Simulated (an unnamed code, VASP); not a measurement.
# Two plane-wave programs on Sr2Ni

File INCAR:

```
SYSTEM = Sr2Ni
PREC = Accurate
ENCUT = 600
EDIFF = 1E-7
ISMEAR = 0
SIGMA = 0.1
LREAL = .False.
LASPH = .True.
NELM = 80
ALGO = Fast
ISIF = 3
LWAVE = .False.
LCHARG = .False.
GGA = PE
IBRION = 2
NSW = 90
EDIFFG = -0.04
```

The input KPOINTS:

```
regular mesh
0
Gamma
  4 4 4
  0 0 0
```

POSCAR

```
Sr2Ni
1.0
    5.5311436934      0.0000000000      0.0000000000
    0.0000000000      5.5311436934      0.0000000000
    0.0000000000      0.0000000000      5.5311436934
Sr Ni
4 2
Direct
    0.2500000000      0.2500000000      0.2500000000
    0.2500000000      0.7500000000      0.7500000000
    0.7500000000      0.7500000000      0.2500000000
    0.7500000000      0.2500000000      0.7500000000
    0.0000000000      0.0000000000      0.0000000000
    0.5000000000      0.5000000000      0.5000000000
```

Input for the unnamed code:

```yaml
crystal:
  lattice:
    - [5.5311436934, 0.0, 0.0]
    - [0.0, 5.5311436934, 0.0]
    - [0.0, 0.0, 5.5311436934]
  atoms:
    - { symbol: Sr, position: [0.25, 0.25, 0.25] }
    - { symbol: Sr, position: [0.25, 0.75, 0.75] }
    - { symbol: Sr, position: [0.75, 0.75, 0.25] }
    - { symbol: Sr, position: [0.75, 0.25, 0.75] }
    - { symbol: Ni, position: [0.0, 0.0, 0.0] }
    - { symbol: Ni, position: [0.5, 0.5, 0.5] }
basis:
  ecutwfc: 420
kpoints:
  mp_grid: { grid: [4, 4, 4] }
hamiltonian:
  xc: pbe
scf:
  occupations: { method: gaussian, width: 0.1 }
  lower_state_search: "off"
output:
  forces: true
  stress: true
  eigenvalues: true
relax:
  adjacent_minimum: "off"
  f_tol: 0.04
  max_steps: 70
  cell: { stress_tol: 0.4 }
```

Alike in both runs: task relaxation of cell and atoms; functional PBE; k mesh 4 × 4 × 4; occupations gaussian, width 0.1 eV; no spin polarisation.

|  | VASP | unnamed code |
| --- | --- | --- |
| version | VASP 6.6.1 | unnamed code |
| potentials or method | VASP PAW PBE potentials, release 64 (Sr_sv, Ni), cutoff 600 eV | scalar-relativistic, plane waves, PAW |
| valence electrons in the cell | 60 | 76 |

|  | VASP | unnamed code | unnamed code less VASP |
| --- | --- | --- | --- |
| gap on the k mesh at the Fermi level, each at its own relaxed structure (eV) | none | none | - |
| relaxed volume (Å³/atom) | 43.42 | 42.55 | -0.869 |
| relaxed cell length with the largest relative difference (Å) | 6.387 | 6.344 | -0.0429 |

A gap of «none» marks a metal or a gap that the smearing closes. VASP's potentials hold 60 valence electrons a cell and the unnamed code's 76, so a difference there can come from the potentials and not from the codes.

Noted on VASP's run: the volume moved by over 15 %.

Wall times: PBE cell relaxation in the unnamed code, 48 s on one thread of Arm Neoverse V1. The hosts were shared with other jobs. The unnamed code was a development build.
